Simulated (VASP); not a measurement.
# Ge (Cmcm) in VASP: single point with PBE

Aim: the single point of Ge with PBE.

Program: VASP 6.6.1. These are calculated values, not measurements. Logs are shortened: lines on timing, memory, paths and dates and some standing lists are left out, and cuts for length are marked.

## 1. The cell of the first run

The structure is orthorhombic, space group Cmcm (No. 63). The conventional cell has a = 2.763 Å, b = 8.455 Å, c = 8.041 Å, α = 90.00°, β = 90.00°, γ = 90.00°. Within 3.5 Å of Ge (site symmetry m) lie 6 Ge at 2.65 to 2.76 Å.

The cell was generated, and may not be a known phase.

## 2. Single point, PBE

The input, INCAR:

```
ALGO = Normal
EDIFF = 1E-7
ENCUT = 520
GGA = PE
ISIF = 2
ISMEAR = 0
LASPH = True
LCHARG = False
LREAL = False
LWAVE = False
NBANDS = 66
NELM = 80
PREC = Accurate
SIGMA = 0.1
```

The input, KPOINTS:

```
k-points
0
Gamma
  2 4 6
```

The input, POSCAR:

```
Ge
1.0
    8.4550148582      0.0000000000      0.0000000000
    0.0000000000      8.0409090756      0.0000000000
    0.0000000000      0.0000000000      2.7626485449
Ge
8
Direct
    0.1151196450      0.9163644849      0.7500046852
    0.3848803550      0.4163644849      0.7499953148
    0.6151196450      0.9163644849      0.2499953148
    0.8848803550      0.4163644849      0.2500046852
    0.1151196450      0.5836355151      0.7499953148
    0.3848803550      0.0836355151      0.7500046852
    0.6151196450      0.5836355151      0.2500046852
    0.8848803550      0.0836355151      0.2499953148
```

Potentials or basis: VASP PAW PBE potentials, release 64 (Ge_d).

The run is started by

```sh
cat potpaw_PBE.64/Ge_d/POTCAR > POTCAR
mpirun -np 1 vasp_std > vasp.out
```

OUTCAR:

```text
EDIFF = 1E-7
   ENCUT = 520
   GGA = PE
   ISIF = 2
   ISMEAR = 0
   LASPH = True
   LREAL = False
   NELM = 80
   PREC = Accurate

 ion  position               nearest neighbor table
   1  0.115  0.916  0.750-   6 2.65   5 2.68   8 2.74   8 2.74
   2  0.385  0.416  0.750-   5 2.65   6 2.68   7 2.74   7 2.74
   3  0.615  0.916  0.250-   8 2.65   7 2.68   6 2.74   6 2.74
   4  0.885  0.416  0.250-   7 2.65   8 2.68   5 2.74   5 2.74
   5  0.115  0.584  0.750-   2 2.65   1 2.68   4 2.74   4 2.74
   6  0.385  0.084  0.750-   1 2.65   2 2.68   3 2.74   3 2.74
   7  0.615  0.584  0.250-   4 2.65   3 2.68   2 2.74   2 2.74
   8  0.885  0.084  0.250-   3 2.65   4 2.68   1 2.74   1 2.74

  LATTYP: Found a simple orthorhombic cell.
 ALAT       =     2.7626485449
 B/A-ratio  =     2.9105798095
 C/A-ratio  =     3.0604742952

  Lattice vectors:

 A1 = (   0.0000000000,   0.0000000000,  -2.7626485449)
 A2 = (   0.0000000000,   8.0409090756,   0.0000000000)
 A3 = (   8.4550148582,   0.0000000000,   0.0000000000)

Analysis of symmetry for initial positions (statically):
=====================================================================
 Subroutine PRICEL returns:
 Original cell was already a primitive cell.

 Routine SETGRP: Setting up the symmetry group for a
 simple orthorhombic supercell.

 Subroutine GETGRP returns: Found  8 space group operations
 (whereof  2 operations were pure point group operations)
 out of a pool of  8 trial point group operations.

The static configuration has the point symmetry S_2 .
 The point group associated with its full space group is D_2h.

Analysis of symmetry for dynamics (positions and initial velocities):
=====================================================================
 Subroutine PRICEL returns:
 Original cell was already a primitive cell.

 Routine SETGRP: Setting up the symmetry group for a
 simple orthorhombic supercell.

 Subroutine GETGRP returns: Found  8 space group operations
 (whereof  2 operations were pure point group operations)
 out of a pool of  8 trial point group operations.

The dynamic configuration has the point symmetry S_2 .
 The point group associated with its full space group is D_2h.

 Subroutine INISYM returns: Found  8 space group operations
 (whereof  2 operations are pure point group operations),
 and found     1 'primitive' translations

----------------------------------------------------------------------------------------

                                     Primitive cell

  volume of cell :     187.8214

  direct lattice vectors                    reciprocal lattice vectors
     8.455014858  0.000000000  0.000000000     0.118273003  0.000000000  0.000000000
     0.000000000  8.040909076  0.000000000     0.000000000  0.124364048  0.000000000
     0.000000000  0.000000000  2.762648545     0.000000000  0.000000000  0.361971486

  length of vectors
     8.455014858  8.040909076  2.762648545     0.118273003  0.124364048  0.361971486

  position of ions in fractional coordinates (direct lattice)
     0.115119645  0.916364485  0.750004685
     0.384880355  0.416364485  0.749995315
     0.615119645  0.916364485  0.249995315
     0.884880355  0.416364485  0.250004685
     0.115119645  0.583635515  0.749995315
     0.384880355  0.083635515  0.750004685
     0.615119645  0.583635515  0.250004685
     0.884880355  0.083635515  0.249995315

  ion indices of the primitive-cell ions
   primitive index   ion index
                 1           1
                 2           2
                 3           3
                 4           4
                 5           5
                 6           6
                 7           7
                 8           8

----------------------------------------------------------------------------------------

 KPOINTS: k-points

Automatic generation of k-mesh.
 Grid dimensions read from file:
 generate k-points for:    2    4    6

 Generating k-lattice:

  Cartesian coordinates                     Fractional coordinates (reciprocal lattice)
     0.059136502  0.000000000  0.000000000     0.500000000  0.000000000  0.000000000
     0.000000000  0.031091012  0.000000000     0.000000000  0.250000000  0.000000000
     0.000000000  0.000000000  0.060328581     0.000000000  0.000000000  0.166666667

  Length of vectors
     0.059136502  0.031091012  0.060328581

  Shift w.r.t. Gamma in fractional coordinates (k-lattice)
     0.000000000  0.000000000  0.000000000

 Subroutine IBZKPT returns following result:
 ===========================================

 Found     24 irreducible k-points:

 Following reciprocal coordinates:
            Coordinates               Weight
  0.000000  0.000000  0.000000      1.000000
  0.500000  0.000000  0.000000      1.000000
  0.000000  0.250000  0.000000      2.000000
  0.500000  0.250000  0.000000      2.000000
  0.000000  0.500000  0.000000      1.000000
  0.500000  0.500000  0.000000      1.000000
[... 16 lines left out ...]
  0.000000  0.500000  0.500000      1.000000
  0.500000  0.500000  0.500000      1.000000
   k-points           NKPTS =     24   k-points in BZ     NKDIM =     24   number of bands    NBANDS=     66
   number of dos      NEDOS =    301   number of ions     NIONS =      8
   total plane-waves  NPLWV =  92160
   dimension x,y,z NGX =    64 NGY =   60 NGZ =   24
   dimension x,y,z NGXF=   128 NGYF=  120 NGZF=   48
   ions per type =               8
   NGX,Y,Z   is equivalent  to a cutoff of  12.58, 12.41, 14.44 a.u.
   NGXF,Y,Z  is equivalent  to a cutoff of  25.17, 24.81, 28.88 a.u.
 SYSTEM =  unknown system
   PREC   = accura    normal or accurate (medium, high low for compatibility)
   ISTART =      0    job   : 0-new  1-cont  2-samecut
   ICHARG =      2    charge: 1-file 2-atom 10-const
   ISPIN  =      1    spin polarized calculation?
   LNONCOLLINEAR =      F non collinear calculations
   LSORBIT =      F    spin-orbit coupling
   LASPH  =      T    aspherical Exc in radial PAW
   ENCUT  =  520.0 eV  38.22 Ry    6.18 a.u.  15.72 14.95  5.14*2*pi/ulx,y,z
   NELM   =     80;   NELMIN=  2; NELMDL= -5     # of ELM steps
   EDIFF  = 0.1E-06   stopping-criterion for ELM
   LREAL  =      F    real-space projection
   EDIFFG = 0.1E-05   stopping-criterion for IOM
   NSW    =      0    number of steps for IOM
   IBRION =     -1    ionic relax: 0-MD 1-quasi-New 2-CG
   NFREE  =      0    steps in history (QN), initial steepest desc. (CG)
   ISIF   =      2    stress and relaxation
   ISYM   =      2    0-nonsym 1-usesym 2-fastsym
   POTIM  = 0.5000    time-step for ionic-motion
   TEBEG  =    0.0;   TEEND  =   0.0 temperature during run
   PSTRESS=    0.0 pullay stress
   NELECT =     112.0000    total number of electrons
   NUPDOWN=      -1.0000    fix difference up-down
   EMIN   =  10.00;   EMAX   =-10.00  energy-range for DOS
   EFERMI =   0.00;   METHOD = LEGACY
   ISMEAR =     0;   SIGMA  =   0.10  broadening in eV -4-tet -1-fermi 0-gaus
   EFERMI_NEDOS =   21; number of points for ismear=-14 and -15
   IALGO  =     38    algorithm
   IMIX   =      4    mixing-type and parameters
     AMIX     =   0.40;   BMIX     =  1.00
     AMIX_MAG =   1.60;   BMIX_MAG =  1.00
  volume/ion in A,a.u.               =      23.48       158.44
  Fermi-wavevector in a.u.,A,eV,Ry     =   1.377947  2.603942 25.833890  1.898737
  Thomas-Fermi vector in A             =   2.503053
   LORBIT       =      0    0 simple, 1 ext, 2 COOP (PROOUT), +10 PAW based schemes
   GGA     = PE    functional components
   LHFCALC =     F    Hartree Fock is set to
   AEXX    =    0.0000 exact exchange contribution
   IVDW    =     0    specifies the selected vdW correction
   LEPSILON=     F    determine dielectric tensor
   LRPA    =     F    only Hartree local field effects (RPA)
 non-spin polarized calculation
 Gauss-broadening in eV      SIGMA  =   0.10
  energy-cutoff  :      520.00
  volume of cell :      187.82
 maximum number of plane-waves:      5092
 NGX is ok and might be reduce to    64

 number of electron     111.9999954 magnetization

 Free energy of the ion-electron system (eV)
  ---------------------------------------------------
  ext. energy  EPLUGINS =         0.00000000
  ---------------------------------------------------
  free energy    TOTEN  =       -33.98656465 eV

  energy without entropy =      -33.97842589  energy(sigma->0) =      -33.98249527

 E-fermi :   4.7262     XC(G=0):  -9.8820

 val. band max:        4.7013931389   @ k =   0.5000   0.5000   0.5000
 cond. band min:       4.8252003094   @ k =   0.5000   0.0000   0.5000
 fundamental gap:      0.1238071705
 Fermi energy:         4.7262270943

 k-point     1 :       0.0000    0.0000    0.0000
  band No.  band energies     occupation
      1     -20.2131      2.00000
      2     -20.1983      2.00000
      3     -20.1931      2.00000
      4     -20.1837      2.00000
      5     -20.1632      2.00000
      6     -20.1611      2.00000
[... 58 lines left out ...]
     65      11.6411      0.00000
     66      11.7125      0.00000

 k-point     2 :       0.5000    0.0000    0.0000
  band No.  band energies     occupation
      1     -20.2074      2.00000
      2     -20.2074      2.00000
      3     -20.1849      2.00000
      4     -20.1849      2.00000
      5     -20.1754      2.00000
      6     -20.1754      2.00000
[... 58 lines left out ...]
     65      10.9448      0.00000
     66      10.9448      0.00000

 k-point     3 :       0.0000    0.2500    0.0000
  band No.  band energies     occupation
      1     -20.2109      2.00000
      2     -20.1974      2.00000
      3     -20.1957      2.00000
      4     -20.1845      2.00000
      5     -20.1655      2.00000
      6     -20.1616      2.00000
[... 1438 lines left out ...]
     65       8.4380      0.00000
     66       8.4380      0.00000

 k-point    24 :       0.5000    0.5000    0.5000
  band No.  band energies     occupation
      1     -20.1533      2.00000
      2     -20.1533      2.00000
      3     -20.1532      2.00000
      4     -20.1532      2.00000
      5     -20.1499      2.00000
      6     -20.1499      2.00000
[... 58 lines left out ...]
     65       9.1889      0.00000
     66       9.1891      0.00000

------------------------ aborting loop because EDIFF is reached ----------------------------------------

  FORCE on cell =-STRESS in cart. coord.  units (eV):
  Direction    XX          YY          ZZ          XY          YZ          ZX
  --------------------------------------------------------------------------------------
  -------------------------------------------------------------------------------------
  Total       -0.0793813      0.2923487      0.1666333      0.0000000      0.0000000      0.0000000
  in kB       -0.6771477      2.4938287      1.4214357      0.0000000      0.0000000      0.0000000
  external PRESSURE =       1.0793722 kB  Pullay stress =       0.0000000 kB

 VOLUME and BASIS-vectors are now :
 -----------------------------------------------------------------------------
  energy-cutoff  :      520.00
  volume of cell :      187.82
      direct lattice vectors                 reciprocal lattice vectors
     8.455014858  0.000000000  0.000000000     0.118273003  0.000000000  0.000000000
     0.000000000  8.040909076  0.000000000     0.000000000  0.124364048  0.000000000
     0.000000000  0.000000000  2.762648545     0.000000000  0.000000000  0.361971486

 POSITION                                       TOTAL-FORCE (eV/Angst)
 -----------------------------------------------------------------------------------
      0.97334      7.36840      2.07200        -0.000733      0.007008     -0.000009
      3.25417      3.34795      2.07197         0.000733      0.007008      0.000009
      5.20085      7.36840      0.69065        -0.000733      0.007008      0.000009
      7.48168      3.34795      0.69068         0.000733      0.007008     -0.000009
      0.97334      4.69296      2.07197        -0.000733     -0.007008      0.000009
      3.25417      0.67251      2.07200         0.000733     -0.007008     -0.000009
      5.20085      4.69296      0.69068        -0.000733     -0.007008     -0.000009
      7.48168      0.67251      0.69065         0.000733     -0.007008      0.000009
 -----------------------------------------------------------------------------------
    total drift:                                0.000000      0.000000     -0.000000

  FREE ENERGIE OF THE ION-ELECTRON SYSTEM (eV)
  ---------------------------------------------------
  free  energy   TOTEN  =       -33.9865646529 eV

  energy  without entropy=      -33.9784258911  energy(sigma->0) =      -33.98249527
```

It took 4.3 min on 1 thread of Intel Xeon (Emerald Rapids), shared host; peak memory 0.39 GiB.

Results:

| Property | Result |
| --- | --- |
| Free energy | -33.9866 eV |
| Pressure | 0.1 GPa |
| Largest force | 0.007 eV/Å |
| Band gap on the k mesh | zero (bands 56 and 57 overlap by 2.54 eV) |

Forces in eV/Å, atoms in the order of the input:
```
Ge  -0.001  0.007  0.000
Ge   0.001  0.007  0.000
Ge  -0.001  0.007  0.000
Ge   0.001  0.007  0.000
Ge  -0.001 -0.007  0.000
Ge   0.001 -0.007  0.000
Ge  -0.001 -0.007  0.000
Ge   0.001 -0.007  0.000
```

Caveat: the k points lie up to 0.38 Å⁻¹ apart, too coarse for converged energies and pressures of a metal.

The gap in the log of VASP goes by the Fermi energy; the results here count the filled bands.